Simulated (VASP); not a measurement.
# YbB2: relaxation of cell and atoms with LDA

The system is YbB2.

```
CELL_PARAMETERS angstrom
3.25030 0.00000 0.00000
-1.62515 2.81484 0.00000
0.00000 0.00000 3.73150
ATOMIC_POSITIONS crystal
Yb 0.00000 0.00000 0.00000
B 0.33333 0.66667 0.50000
B 0.66667 0.33333 0.50000
```

```json
{
 "Program": "VASP 6.6.1",
 "Task": "relaxation of cell and atoms",
 "Functional": "LDA",
 "Potentials or basis": "VASP PAW PBE potentials, release 64 (Yb, B)",
 "Cutoff": "600 eV",
 "k mesh": "15 × 15 × 12",
 "Occupations": "gaussian, width 0.1 eV",
 "Spin": "no spin polarisation",
 "Dipole correction": "no",
 "Further INCAR settings": "ALGO = Normal; EDIFF = 1e-06; IBRION = 2; EDIFFG = -0.002; NSW = 100; ISIF = 3"
}
```

```json
{
 "Relaxed volume": "10.94 Å³/atom",
 "Relaxed cell": "a = 3.173 Å, b = 3.173 Å, c = 3.765 Å, α = 90.00°, β = 90.00°, γ = 120.00°",
 "Space group after relaxing (to 0.1 Å)": "P6/mmm (No. 191)",
 "Energy gained by relaxing": "15.2 meV/atom",
 "Ionic steps": "73",
 "Pressure after relaxing": "0.0 GPa",
 "Band gap on the k mesh": "zero (bands 15 and 16 overlap by 1.40 eV)"
}
```

Step by step:
| step | energy change (eV) | largest force (eV/Å) | pressure (GPa) | volume (Å³) |
| --- | --- | --- | --- | --- |
| 1 | 0.0000 | 0.0000 | -6.94 | 34.14 |
| 3 | -0.0412 | 0.0000 | 0.17 | 32.66 |
| 5 | -0.0413 | 0.0000 | 2.43 | 32.57 |
| 7 | -0.0396 | 0.0000 | -2.92 | 33.45 |
| 9 | -0.0433 | 0.0000 | -1.14 | 33.10 |
| 11 | -0.0435 | 0.0000 | -0.97 | 33.00 |
| 13 | -0.0455 | 0.0000 | -0.20 | 32.88 |
| 15 | -0.0456 | 0.0000 | -0.32 | 32.91 |
| 17 | -0.0456 | 0.0000 | -0.38 | 32.91 |
| 19 | -0.0454 | 0.0000 | 0.55 | 32.69 |
| 21 | -0.0457 | 0.0000 | 0.15 | 32.81 |
| 23 | -0.0457 | 0.0000 | -0.75 | 32.80 |
| 25 | -0.0457 | 0.0000 | 0.37 | 32.79 |
| 27 | -0.0457 | 0.0000 | 0.30 | 32.80 |
| 29 | -0.0457 | 0.0000 | 0.08 | 32.80 |
| 31 | -0.0457 | 0.0000 | 0.25 | 32.83 |
| 33 | -0.0457 | 0.0000 | -1.28 | 32.88 |
| 35 | -0.0457 | 0.0000 | 0.02 | 32.83 |
| 37 | -0.0457 | 0.0000 | 0.21 | 32.82 |
| 39 | -0.0457 | 0.0000 | -0.32 | 32.83 |
| 41 | -0.0457 | 0.0000 | -0.34 | 32.83 |
| 43 | -0.0457 | 0.0000 | -0.12 | 32.83 |
| 45 | -0.0457 | 0.0000 | 0.17 | 32.82 |
| 47 | -0.0457 | 0.0000 | 0.11 | 32.82 |
| 49 | -0.0457 | 0.0000 | 0.01 | 32.82 |
| 51 | -0.0457 | 0.0000 | -0.38 | 32.82 |
| 53 | -0.0457 | 0.0000 | -0.56 | 32.82 |
| 55 | -0.0457 | 0.0000 | -0.03 | 32.82 |
| 57 | -0.0457 | 0.0000 | -0.42 | 32.82 |
| 59 | -0.0457 | 0.0000 | -0.03 | 32.82 |
| 61 | -0.0457 | 0.0000 | -0.44 | 32.82 |
| 63 | -0.0457 | 0.0000 | -1.10 | 32.82 |
| 65 | -0.0457 | 0.0000 | -0.27 | 32.82 |
| 67 | -0.0457 | 0.0000 | -0.42 | 32.82 |
| 69 | -0.0457 | 0.0000 | -0.25 | 32.82 |
| 71 | -0.0457 | 0.0000 | -0.44 | 32.82 |
| 73 | -0.0457 | 0.0000 | 0.00 | 32.82 |

Final structure:
```
Yb B
1.0
     3.17264    0.00000    0.00000
    -1.58632    2.74759    0.00000
     0.00000    0.00000    3.76523
Yb B
1 2
Direct
  0.00000 0.00000 0.00000
  0.33333 0.66667 0.50000
  0.66667 0.33333 0.50000
```

Levels at points of the mesh, in eV from the Fermi level:
| k point | band 11 | band 12 | band 13 | band 14 | band 15 | band 16 | band 17 | band 18 | band 19 |
| --- | --- | --- | --- | --- | --- | --- | --- | --- | --- |
| (0.00, 0.00, 0.00) | -0.42 | -0.42 | -0.39 | -0.39 | -0.36 | 0.10 | 6.63 | 6.63 | 7.10 |
| (0.00, 0.00, 0.50) | -0.36 | -0.34 | -0.34 | 1.08 | 1.08 | 3.64 | 3.64 | 3.95 | 4.07 |

Wall time 51 min on 1 thread of AMD EPYC 9R45 96-Core Processor (Zen 5), with other jobs on the host, peak memory 0.31 GiB.

Caveat: the PAW data sets were made with another functional, which shifts forces and pressure a little; spin-orbit coupling is left out, which moves the levels of the heavy elements. LDA usually gives volumes a few per cent too small.
